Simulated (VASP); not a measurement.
Here is a VASP 6.6.1 calculation.

Contents of INCAR:

```
PREC     = Accurate       # precision mode
ENCUT    = 600            # plane-wave cutoff, eV
EDIFF    = 1E-7           # SCF threshold, eV
ISMEAR   = -1             # smearing method
SIGMA    = 0.05           # smearing width, eV
LREAL    = F              # projectors in reciprocal space
LASPH    = T              # aspherical terms in the spheres
NELM     = 150            # most SCF steps
ALGO     = Normal         # electronic algorithm
ISIF     = 3              # what is computed and relaxed
LWAVE    = F              # write WAVECAR
LCHARG   = F              # write CHGCAR
ISPIN    = 2              # spin polarisation
MAGMOM   = 2 2            # initial moments
LORBIT   = 11             # projections on sites
LMAXMIX  = 4              # l up to which the mixer works
GGA      = PS             # functional
IBRION   = 2              # ionic algorithm
NSW      = 60             # ionic steps
EDIFFG   = -0.01          # ionic threshold
PSTRESS  = 200.0
```

KPOINTS

```
regular mesh
0
Gamma
  12 12 7
```

POSCAR

```
Co
1.0
    2.4719999032      0.0000000000      0.0000000000
   -1.2359999516      2.1408147143      0.0000000000
    0.0000000000      0.0000000000      4.0211440800
Co
2
Direct
    0.6666666667      0.3333333333      0.7500000000
    0.3333333333      0.6666666667      0.2500000000
```

Potentials or basis: VASP PAW PBE potentials, release 64 (Co).

Launch:

```console
$ cat potpaw_PBE.64/Co/POTCAR > POTCAR
$ mpirun -np 1 vasp_std > vasp.out
```

**Question.** What does it give for the site moments?

**Answer.** Co +1.48 μB.

**Question.** Predict the relaxed volume.

**Answer.** 9.62 Å³/atom.

**Question.** Predict the relaxed cell.

**Answer.** a = 2.396 Å, b = 2.396 Å, c = 3.870 Å, α = 90.00°, β = 90.00°, γ = 120.00°.

**Question.** Estimate the space group after relaxing (to 0.1 Å).

**Answer.** P6_3/mmc (No. 194).

Final structure:
```yaml
crystal:
  lattice:
    - [2.39635, 0.00000, 0.00000]
    - [-1.19818, 2.07530, 0.00000]
    - [0.00000, 0.00000, 3.87014]
  atoms:
    - { symbol: Co, position: [0.66667, 0.33333, 0.75000] }
    - { symbol: Co, position: [0.33333, 0.66667, 0.25000] }
```

Caveat: the cell is relaxed towards a set pressure, so the run minimises the enthalpy, not the energy; the PAW data sets were made with another functional, which shifts forces and pressure a little.

The PBEsol cell relaxation behind this (2 atoms in its input) took 5.8 min of wall time on one MPI rank of Intel Xeon 8259CL. The host was shared with other jobs, which can slow a run.
